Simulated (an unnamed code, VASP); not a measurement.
One calculation of GaSb, two programs

```
Ga Sb
1.0
     0.00000    3.28479    3.05561
     3.05561    0.00000    3.05561
     3.05561    3.28479    0.00000
Ga Sb
1 1
Direct
  0.00000 0.00000 0.00000
  0.75000 0.75000 0.75000
```

Change from the starting cell: strain +0.0750 x Voigt [0, 1, 0, 0, 0, 0], atoms carried along.

Alike in both runs: task single point; functional PBEsol; k mesh 18 × 18 × 18; occupations gaussian, width 0.15 eV; no spin polarisation.

|  | VASP | unnamed code |
| --- | --- | --- |
| version | VASP 6.6.1 | unnamed code |
| potentials or method | VASP PAW PBE potentials, release 64 (Ga_d, Sb) | scalar-relativistic, plane waves, PAW |
| plane-wave cutoff (eV) | 520 | 420 |
| valence electrons in the cell | 18 | 28 |

```csv
,VASP,unnamed code,unnamed code less VASP
gap on the k mesh at the Fermi level (eV),none,none,-
pressure (GPa),-3.1,-3.1,-0.07
"traceless stress, the component that is largest in VASP (GPa)",-2.26,-2.26,-0.001
```

VASP's potentials were made for PBE, not for PBEsol. A gap of «none» marks a metal or a gap that the smearing closes. VASP's potentials hold 18 valence electrons a cell and the unnamed code's 28, so a difference there can come from the potentials and not from the codes.

Neither program's run includes spin-orbit coupling.

Run times:

|  | VASP | unnamed code |
| --- | --- | --- |
| wall time | not given | 50 s |
| run on | 1 core | 1 thread |
| processor | virtual AMD Turin | Arm Neoverse V1 |
| launch command | `mpirun -np 1 vasp_std > vasp.out` | `dft run input.yaml --threads 1 --pin off --max-ram 2560MiB --backend cpu --events-out ev --progress --plain --runs-dir out` |

Each run was timed once on a host shared with other jobs, which can slow it. A run may also have computed things that aren't shown. The unnamed code was a development build.
